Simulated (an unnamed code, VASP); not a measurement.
## MoH2 in VASP and in the unnamed code

Contents of INCAR:

```
PREC = Accurate
ENCUT = 600
EDIFF = 1E-7
ISMEAR = 0
SIGMA = 0.1
LREAL = False
LASPH = True
NELM = 100
ALGO = Normal
ISIF = 3
LWAVE = False
LCHARG = False
GGA = PE
IBRION = 2
NSW = 90
EDIFFG = -0.04
```

The input KPOINTS:

```
Automatic mesh
0
Gamma
  6 6 6
```

Contents of POSCAR:

```
MoH2
1.0
    3.1376458100      0.0000000000      0.0000000000
   -1.5688229000      2.7172809800      0.0000000000
    0.0000000000      0.0000000000      3.5061945400
H Mo
2 1
Direct
    0.3333333300      0.6666666700      0.5000000000
    0.6666666700      0.3333333300      0.5000000000
    0.0000000000      0.0000000000      0.0000000000
```

Input for the unnamed code:

```yaml
crystal:
  lattice:
    - [3.13764581, 0.0, 0.0]
    - [-1.5688229, 2.71728098, 0.0]
    - [0.0, 0.0, 3.50619454]
  atoms:
    - { symbol: H, position: [0.33333333, 0.66666667, 0.5] }
    - { symbol: H, position: [0.66666667, 0.33333333, 0.5] }
    - { symbol: Mo, position: [0.0, 0.0, 0.0] }
basis:
  ecutwfc: 420
kpoints:
  mp_grid: { grid: [6, 6, 6] }
hamiltonian:
  xc: pbe
scf:
  occupations: { method: gaussian, width: 0.1 }
  lower_state_search: "off"
output:
  forces: true
  stress: true
  eigenvalues: true
relax:
  adjacent_minimum: "off"
  f_tol: 0.04
  max_steps: 70
  cell: { stress_tol: 0.4 }
```

Change from the starting cell: species swapped into the ScB2 type (P6/mmm, No. 191).

Alike in both runs: task relaxation of cell and atoms; functional PBE; k mesh 6 × 6 × 6; occupations gaussian, width 0.1 eV; no spin polarisation.

|  | VASP | unnamed code |
| --- | --- | --- |
| version | VASP 6.6.1 | unnamed code |
| potentials or method | VASP PAW PBE potentials, release 64 (H, Mo_sv), cutoff 600 eV | scalar-relativistic, plane waves, PAW |
| valence electrons in the cell | 16 | 16 |

The unnamed code gave:

```
gap on the k mesh at the Fermi level, each at its own relaxed structure (eV) : none
relaxed volume (Å³/atom)                                                     : 6.90
relaxed cell length with the largest relative difference (Å)                 : 2.984
```

Task: Estimate VASP's values.

Result: gap on the k mesh at the Fermi level, each at its own relaxed structure (eV): none; relaxed volume (Å³/atom): 6.89; relaxed cell length with the largest relative difference (Å): 2.988.

A gap of «none» marks a metal or a gap that the smearing closes.

The k mesh is coarse, so the values compare programs but aren't converged. Noted on VASP's run: the volume moved by over 15 %.

How long it took:

- unnamed code: 3.1 s of wall time on 1 thread of an Intel Xeon 6975P-C (Granite Rapids), started by `dft run input.yaml --threads 1 --pin off --max-ram 2560MiB --backend cpu --events-out ev --progress --plain --runs-dir out`.

Each run was timed once on a shared host, so it is rough. The unnamed code's time covers its whole relaxation, of 6 steps. The unnamed code was a development build.
